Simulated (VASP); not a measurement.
# AlGaN2 (P-4m2) in VASP: further runs, part 2 of 2

VASP 6.6.1. The steps go on from the part before.

### Step 3. Single point, r2SCAN (strain along c alone, the other axes held: -6.0 %, then relaxed in part)

POSCAR

```
AlGaN2
1.0
    3.1385264203      0.0000000000      0.0000000000
    0.0000000000      3.1385264203      0.0000000000
    0.0000000000      0.0000000000      4.1570153248
Al Ga N
1 1 2
Direct
    0.5000000000      0.5000000000      0.5000000000
    0.0000000000      0.0000000000      0.0000000000
    0.5000000000      0.0000000000      0.7379002088
    0.0000000000      0.5000000000      0.2620997912
```

INCAR.step1

```
PREC = Accurate ; ENCUT = 1460
ISMEAR = 0 ; SIGMA = 0.02
LREAL = False ; LASPH = True
NELM = 120 ; NBANDS = 21
GGA = PE ; ALGO = Normal
EDIFF = 1E-5 ; LWAVE = True
LCHARG = False ; GGA_COMPAT = False
```

INCAR.step2

```
PREC = Accurate ; ENCUT = 1460
EDIFF = 1E-6 ; ISMEAR = 0
SIGMA = 0.02 ; LREAL = False
LASPH = True ; NELM = 120
ALGO = Normal ; ISIF = 2
LWAVE = False ; LCHARG = False
METAGGA = R2SCAN ; LMIXTAU = True
NBANDS = 21 ; ISTART = 1
GGA_COMPAT = False
```

KPOINTS

```
regular mesh
0
Gamma
  8 8 6
```

Potentials or basis: VASP PAW PBE potentials, release 64 (Al, Ga_d, N_h).

The run is started by

```bash
> cat potpaw_PBE.64/Al/POTCAR potpaw_PBE.64/Ga_d/POTCAR potpaw_PBE.64/N_h/POTCAR > POTCAR
> cp INCAR.step1 INCAR
> mpirun -np 1 vasp_std > vasp.out
> cp INCAR.step2 INCAR
> mpirun -np 1 vasp_std > vasp.out
```

Run time: 7.6 min. Hardware: 1 thread of Intel Xeon Platinum 8488C (Sapphire Rapids), shared host; peak memory 0.49 GiB.

Results (log left out):

```
Free energy            : -40.9238 eV
Pressure               : 14.2 GPa
Largest force          : 0.093 eV/Å
Band gap on the k mesh : 3.91 eV
```

Forces on the atoms (eV/Å):
```
Al   0.000  0.000  0.000
Ga   0.000  0.000  0.000
N    0.000  0.000 -0.093
N    0.000  0.000  0.093
```

Stress tensor (GPa, compression positive):
```
12.03  0.00  0.00
 0.00 12.03  0.00
 0.00  0.00 18.54
```

Levels at points of the mesh, in eV from the valence-band top:
| k point | band 9 | band 10 | band 11 | band 12 | band 13 | band 14 | band 15 | band 16 | band 17 | band 18 |
| --- | --- | --- | --- | --- | --- | --- | --- | --- | --- | --- |
| (0.00, 0.00, 0.00) | -2.81 | -2.81 | -0.04 | 0.00 | 0.00 | 3.91 | 4.05 | 8.11 | 12.74 | 12.74 |
| (0.50, 0.00, 0.00) | -4.51 | -2.84 | -2.67 | -1.29 | -0.93 | 7.96 | 8.29 | 8.61 | 9.39 | 12.38 |
| (0.50, 0.50, 0.00) | -5.33 | -2.24 | -2.22 | -2.22 | -2.16 | 4.10 | 4.10 | 7.89 | 10.16 | 13.99 |
| (0.00, 0.00, 0.50) | -2.29 | -1.89 | -1.89 | -1.17 | -1.17 | 6.31 | 6.62 | 9.09 | 10.14 | 12.99 |
| (0.50, 0.00, 0.50) | -6.52 | -1.26 | -0.74 | -0.72 | -0.27 | 6.33 | 7.72 | 10.47 | 10.77 | 10.81 |
| (0.50, 0.50, 0.50) | -4.57 | -4.28 | -3.48 | -3.43 | -3.43 | 7.46 | 7.46 | 10.47 | 11.83 | 13.16 |

Caveat: the cell differs from its parent crystal (strain along c alone, the other axes held: -6.0 %, then relaxed in part); the stress differs along the axes, from 12 to 19 GPa; the PAW data sets were made with another functional, which shifts forces and pressure a little.

### Step 4. Relaxation of the atoms, r2SCAN (strain along c alone, the other axes held: +6.0 %)

POSCAR

```
AlGaN2
1.0
    3.1385264203      0.0000000000      0.0000000000
    0.0000000000      3.1385264203      0.0000000000
    0.0000000000      0.0000000000      4.6876981322
Al Ga N
1 1 2
Direct
    0.5000000000      0.5000000000      0.5000000000
    0.0000000000      0.0000000000      0.0000000000
    0.5000000000      0.0000000000      0.7396338529
    0.0000000000      0.5000000000      0.2603661471
```

INCAR.step1

```
SYSTEM = AlGaN2
ALGO = Normal
EDIFF = 1E-4
ENCUT = 520
GGA = PE
ISMEAR = 0
LASPH = .True.
LCHARG = .False.
LREAL = .False.
LWAVE = .True.
NELM = 60
PREC = Accurate
SIGMA = 0.02
```

INCAR.step2

```
SYSTEM = AlGaN2
ALGO = Normal
EDIFF = 1E-7
EDIFFG = -0.008
ENCUT = 520
IBRION = 2
ISIF = 2
ISMEAR = 0
ISTART = 1
LASPH = .True.
LCHARG = .False.
LMIXTAU = .True.
LREAL = .False.
LWAVE = .False.
METAGGA = R2SCAN
NELM = 60
NSW = 60
PREC = Accurate
SIGMA = 0.02
```

KPOINTS

```
k-points
0
Gamma
  8 8 6
  0 0 0
```

Potentials or basis: VASP PAW PBE potentials, release 64 (Al, Ga_d, N).

The run is started by

```bash
> cat potpaw_PBE.64/Al/POTCAR potpaw_PBE.64/Ga_d/POTCAR potpaw_PBE.64/N/POTCAR > POTCAR
> cp INCAR.step1 INCAR
> mpirun -np 1 vasp_std > vasp.out
> cp INCAR.step2 INCAR
> mpirun -np 1 vasp_std > vasp.out
```

Run time: 3.8 min. Hardware: 1 thread of Intel Xeon 8259CL, shared host; peak memory 0.2 GiB.

Results (log left out):

| Property | Result |
| --- | --- |
| Free energy | -40.9431 eV |
| Energy gained by relaxing | 0.0 meV/atom |
| Ionic steps | 2 |
| Pressure after relaxing | -10.4 GPa |
| Largest force after relaxing | 0.008 eV/Å |
| Band gap on the k mesh | 2.83 eV |

Forces on the atoms (eV/Å):
```
Al   0.000  0.000  0.000
Ga   0.000  0.000  0.000
N    0.000  0.000  0.008
N    0.000  0.000 -0.008
```

Stress tensor (GPa, compression positive):
```
 -7.32   0.00   0.00
  0.00  -7.32   0.00
  0.00   0.00 -16.55
```

Step by step:
```
step  energy change (eV)  largest force (eV/Å)  pressure (GPa)
   1              0.0000                0.0624          -10.39
   2             -0.0002                0.0076          -10.39
```

Final structure:
```
Al Ga N
1.0
     3.13853    0.00000    0.00000
     0.00000    3.13853    0.00000
     0.00000    0.00000    4.68770
Al Ga N
1 1 2
Direct
  0.50000 0.50000 0.50000
  0.00000 0.00000 0.00000
  0.50000 0.00000 0.73899
  0.00000 0.50000 0.26101
```

Levels at points of the mesh, in eV from the valence-band top:
```
           k point  band 11  band 12  band 13  band 14  band 15  band 16
(0.00, 0.00, 0.00)    -0.46     0.00     0.00     2.83     4.15     8.55
(0.50, 0.00, 0.00)    -3.11    -0.85    -0.45     7.20     7.54     8.85
(0.50, 0.50, 0.00)    -2.41    -2.41    -2.40     3.62     3.62     6.19
(0.00, 0.00, 0.50)    -1.40    -0.83    -0.83     5.45     5.45     8.10
(0.50, 0.00, 0.50)    -0.96    -0.83    -0.37     5.13     6.63     9.64
(0.50, 0.50, 0.50)    -3.23    -3.11    -3.11     6.23     6.23     8.68
```

Caveat: the cell differs from its parent crystal (strain along c alone, the other axes held: +6.0 %); the PAW data sets were made with another functional, which shifts forces and pressure a little.

### Step 5. Single point, r2SCAN (biaxial strain in the a-b plane: -6.0 %)

POSCAR

```
AlGaN2
1.0
    2.9502148397      0.0000000000      0.0000000000
    0.0000000000      2.9502148397      0.0000000000
    0.0000000000      0.0000000000      4.5815615823
Al Ga N
1 1 2
Direct
    0.5000000000      0.5000000000      0.5000000000
    0.0000000000      0.0000000000      0.0000000000
    0.5000000000      0.0000000000      0.7400282838
    0.0000000000      0.5000000000      0.2599717162
```

INCAR.step1

```
PREC = Accurate
ENCUT = 1460
ISMEAR = 0
SIGMA = 0.02
LREAL = False
LASPH = True
NELM = 120
NBANDS = 21
GGA = PE
ALGO = Normal
EDIFF = 1E-5
LWAVE = True
LCHARG = False
GGA_COMPAT = False
```

INCAR.step2

```
PREC = Accurate
ENCUT = 1460
EDIFF = 1E-6
ISMEAR = 0
SIGMA = 0.02
LREAL = False
LASPH = True
NELM = 120
ALGO = Normal
ISIF = 2
LWAVE = False
LCHARG = False
METAGGA = R2SCAN
LMIXTAU = True
NBANDS = 21
ISTART = 1
GGA_COMPAT = False
```

KPOINTS

```
regular mesh
0
Gamma
  8 8 6
```

Potentials or basis: VASP PAW PBE potentials, release 64 (Al, Ga_d, N_h).

The run is started by

```bash
> cat potpaw_PBE.64/Al/POTCAR potpaw_PBE.64/Ga_d/POTCAR potpaw_PBE.64/N_h/POTCAR > POTCAR
> cp INCAR.step1 INCAR
> mpirun -np 1 vasp_std > vasp.out
> cp INCAR.step2 INCAR
> mpirun -np 1 vasp_std > vasp.out
```

It took 8.1 min on 1 thread of AMD EPYC 9R45 (Zen 5), shared host; peak memory 0.47 GiB.

Results (log left out):

- Free energy: -40.7115 eV
- Pressure: 21.3 GPa
- Largest force: 0.097 eV/Å
- Band gap on the k mesh: 3.55 eV (least direct gap 3.86 eV)

Forces in eV/Å, atoms in the order of the input:
```
Al   0.000  0.000  0.000
Ga   0.000  0.000  0.000
N    0.000  0.000 -0.097
N    0.000  0.000  0.097
```

Stress tensor (GPa, compression positive):
```
26.80  0.00  0.00
 0.00 26.80  0.00
 0.00  0.00 10.16
```

Levels at points of the mesh, in eV from the valence-band top:
| k point | band 10 | band 11 | band 12 | band 13 | band 14 | band 15 | band 16 | band 17 |
| --- | --- | --- | --- | --- | --- | --- | --- | --- |
| (0.00, 0.00, 0.00) | -2.21 | -0.76 | 0.00 | 0.00 | 3.86 | 4.47 | 9.85 | 12.66 |
| (0.50, 0.00, 0.00) | -3.77 | -3.75 | -0.84 | -0.41 | 8.15 | 8.47 | 9.95 | 10.26 |
| (0.50, 0.50, 0.00) | -3.00 | -2.97 | -2.95 | -2.95 | 3.55 | 3.55 | 6.76 | 9.50 |
| (0.00, 0.00, 0.50) | -1.57 | -1.57 | -0.84 | -0.84 | 6.03 | 6.13 | 9.05 | 11.28 |
| (0.50, 0.00, 0.50) | -1.53 | -1.38 | -0.83 | -0.33 | 6.02 | 7.35 | 10.48 | 10.81 |
| (0.50, 0.50, 0.50) | -4.57 | -3.75 | -3.70 | -3.70 | 6.24 | 6.24 | 10.20 | 10.91 |

Caveat: the cell differs from its parent crystal (biaxial strain in the a-b plane: -6.0 %); the stress differs along the axes, from 10 to 27 GPa; the PAW data sets were made with another functional, which shifts forces and pressure a little.

### Step 6. The runs side by side

```tsv
task	potentials or basis	cell	cutoff (eV)	gap on the mesh (eV)	pressure (GPa)	largest force (eV/Å)
single point	VASP PAW PBE potentials, release 64 (Al, Ga_d, N_h)	a = 3.013, b = 3.013, c = 4.600 Å, 4 atoms, atomic positions A	1460	3.54	9.3	0.10
single point	VASP PAW PBE potentials, release 64 (Al, Ga_d, N_h)	a = 3.139, b = 3.139, c = 4.157 Å, 4 atoms, atomic positions B	1460	3.91	14.2	0.09
relaxation of the atoms	VASP PAW PBE potentials, release 64 (Al, Ga_d, N)	atoms relaxed from a = 3.139, b = 3.139, c = 4.688 Å, 4 atoms, atomic positions C	520	2.83	-10.4	0.01
single point	VASP PAW PBE potentials, release 64 (Al, Ga_d, N_h)	a = 2.950, b = 2.950, c = 4.582 Å, 4 atoms, atomic positions A	1460	3.55	21.3	0.10
```

Alike in all rows: level r2SCAN; no spin polarisation; k mesh 8 × 8 × 6; smearing gaussian 0.02 eV.

Caveats: the PAW data sets were made with another functional, which shifts forces and pressure a little; the stress differs along the axes, from 0 to 14 GPa (at least some runs); the stress differs along the axes, from 12 to 19 GPa (at least some runs); the stress differs along the axes, from 10 to 27 GPa (at least some runs).

Absolute energies hang on the potentials; compare differences alone.
